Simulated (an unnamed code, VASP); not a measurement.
# One calculation of P, two programs

POSCAR

```
P
1.0
   -1.6238496414      2.4145584358      1.8589441358
    1.6238496414     -2.4145584358      1.8589441358
    1.6238496414      2.4145584358     -1.8589441358
P
2
Direct
    0.8033091100      0.0533091100      0.7500000000
    0.1966908900      0.9466908900      0.2500000000
```

INCAR.step1

```
  ALGO = Normal
  EDIFF = 1E-4
  ENCUT = 520
  GGA = PE
  ISMEAR = 0
  LASPH = T
  LCHARG = F
  LREAL = F
  LWAVE = T
  NBANDS = 12
  NELM = 100
  PREC = Accurate
  SIGMA = 0.15
```

File INCAR.step2:

```
  ALGO = Normal
  EDIFF = 1E-6
  ENCUT = 520
  ISIF = 2
  ISMEAR = 0
  ISTART = 1
  LASPH = T
  LCHARG = F
  LMIXTAU = T
  LREAL = F
  LWAVE = F
  METAGGA = R2SCAN
  NBANDS = 12
  NELM = 100
  PREC = Accurate
  SIGMA = 0.15
```

File KPOINTS:

```
k-points
0
Gamma
  18 18 18
```

Input for the unnamed code:

```yaml
crystal:
  lattice:
    - [-1.6238496414, 2.4145584358, 1.8589441358]
    - [1.6238496414, -2.4145584358, 1.8589441358]
    - [1.6238496414, 2.4145584358, -1.8589441358]
  atoms:
    - { symbol: P, position: [0.80330911, 0.05330911, 0.75] }
    - { symbol: P, position: [0.19669089, 0.94669089, 0.25] }
basis:
  ecutwfc: 500
kpoints:
  mp_grid: { grid: [18, 18, 18] }
hamiltonian:
  xc: r2scan
scf:
  occupations: { method: gaussian, width: 0.15 }
output:
  forces: true
  stress: true
  eigenvalues: true
```

Change from the starting cell: strain -0.040 along x and y, +0.000 along z, atoms carried along.

Alike in both runs: task single point; functional r2SCAN; k mesh 18 × 18 × 18; occupations gaussian, width 0.15 eV; no spin polarisation.

|  | VASP | unnamed code |
| --- | --- | --- |
| version | VASP 6.6.1 | unnamed code |
| potentials or method | VASP PAW PBE potentials, release 64 (P) | scalar-relativistic, plane waves, PAW |
| plane-wave cutoff (eV) | 520 | 500 |
| valence electrons in the cell | 10 | 10 |

```csv
,VASP,unnamed code,unnamed code less VASP
gap on the k mesh at the Fermi level (eV),none,none,-
pressure (GPa),11.4,12.2,+0.74
"traceless stress, the component that is largest in VASP (GPa)",-5.50,-5.37,+0.123
rms of the force components (eV/Å),0.320,0.389,+0.0694
```

VASP's potentials were made for PBE, not for r2SCAN. Atom by atom the forces differ by 0.069 eV/Å (rms over components). A gap of «none» marks a metal or a gap that the smearing closes.

Run times:

|  | unnamed code | VASP |
| --- | --- | --- |
| wall time | 39 s | not given |
| run on | 1 thread | 1 core |
| processor | AMD EPYC (Zen 3) | Intel Xeon 6975P-C (Granite Rapids) |
| launch command | `dft run input.yaml --threads 1 --pin off --max-ram 2560MiB --backend cpu --events-out ev --progress --plain --runs-dir out` | `mpirun -np 1 vasp_std > vasp.out` |

Each run was timed once on a shared host, so it is rough. A time includes anything else that the run computed. The unnamed code was a development build. These times show the scale of the cost.
